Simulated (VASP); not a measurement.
Wanted: the native input for a VASP 6.6.1 run.

```yaml
Task: single point
Functional: LDA
Potentials_or_basis: VASP PAW LDA potentials, release 64 (Sc_sv)
Cutoff: 520 eV
k_mesh: 8 × 8 × 4
Occupations: fermi-dirac, width 0.05 eV
Spin: no spin polarisation
Dipole_correction: no
Further_INCAR_settings: ALGO = Normal; EDIFF = 1e-06; NBANDS = 18
```

The structure of Sc lies in POSCAR:

```
Sc
1.0
    3.3090000000      0.0000000000      0.0000000000
   -1.6545000000      2.8656780611      0.0000000000
    0.0000000000      0.0000000000      5.2733000000
Sc
2
Direct
    0.2500849408      0.6244539553      0.2500000000
    0.7499151331      0.6255461925      0.7500000000
```

The input as run:

INCAR

```
ALGO = Normal
EDIFF = 1E-6
ENCUT = 520
ISIF = 2
ISMEAR = -1
LASPH = True
LCHARG = True
LELF = True
LREAL = False
LVHAR = True
LWAVE = False
NBANDS = 18
NELM = 60
PREC = Accurate
SIGMA = 0.05
```

KPOINTS

```
k-points
0
Gamma
  8 8 4
```

Potentials or basis: VASP PAW LDA potentials, release 64 (Sc_sv).

The run is started by

```console
$ cat potpaw_LDA.64/Sc_sv/POTCAR > POTCAR
$ mpirun -np 1 vasp_std > vasp.out
```

It gave:

| Quantity | Value |
| --- | --- |
| Pressure | -4.9 GPa |
| Largest force | 0.006 eV/Å |
| Band gap on the k mesh | zero (bands 11 and 12 overlap by 1.66 eV) |

Caveat: the stress differs along the axes, from -9 to -3 GPa.

Run time: 33 s on 1 thread of Intel Xeon 8481C, on a shared host, peak memory 0.21 GiB.
